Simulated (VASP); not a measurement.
Input of a VASP 6.6.1 run:

Contents of POSCAR:

```
TiC
1.0
    0.0000000000      2.1639035290      2.1639035290
    2.1639035290      0.0000000000      2.1639035290
    2.1639035290      2.1639035290      0.0000000000
Ti C
1 1
Direct
    0.0000000000      0.0000000000      0.0000000000
    0.5000000000      0.5000000000      0.5000000000
```

File INCAR.step1:

```
SYSTEM = TiC
  ALGO = Normal
  EDIFF = 1E-5
  ENCUT = 660
  GGA = PE
  GGA_COMPAT = .False.
  ISMEAR = -1
  LASPH = .True.
  LCHARG = .False.
  LREAL = .False.
  LWAVE = .True.
  NBANDS = 15
  NELM = 120
  PREC = Accurate
  SIGMA = 0.02
```

Contents of INCAR.step2:

```
SYSTEM = TiC
  ALGO = Normal
  EDIFF = 1E-6
  ENCUT = 660
  GGA_COMPAT = .False.
  ISIF = 2
  ISMEAR = -1
  ISTART = 1
  LASPH = .True.
  LCHARG = .True.
  LELF = .True.
  LMIXTAU = .True.
  LREAL = .False.
  LVHAR = .True.
  LWAVE = .False.
  METAGGA = R2SCAN
  NBANDS = 15
  NELM = 120
  PREC = Accurate
  SIGMA = 0.02
```

File KPOINTS:

```
k-points
0
Gamma
  10 10 10
  0 0 0
```

Potentials or basis: VASP PAW PBE potentials, release 64 (Ti_sv, C).

Launch:

```sh
$ cat potpaw_PBE.64/Ti_sv/POTCAR potpaw_PBE.64/C/POTCAR > POTCAR
$ cp INCAR.step1 INCAR
$ mpirun -np 1 vasp_std > vasp.out
$ cp INCAR.step2 INCAR
$ mpirun -np 1 vasp_std > vasp.out
```

**Question.** Estimate the pressure.

**Answer.** 0.7 GPa.

**Question.** What does it give for the band gap on the k mesh?

**Answer.** Zero (bands 8 and 9 overlap by 1.33 eV).

Caveat: the PAW data sets were made with another functional, which shifts forces and pressure a little.

Cost: the r2SCAN single point behind this (2 atoms in its input) needed 1.9 min on one MPI rank of Intel Xeon 8481C. The host was shared with other jobs, which can slow a run.
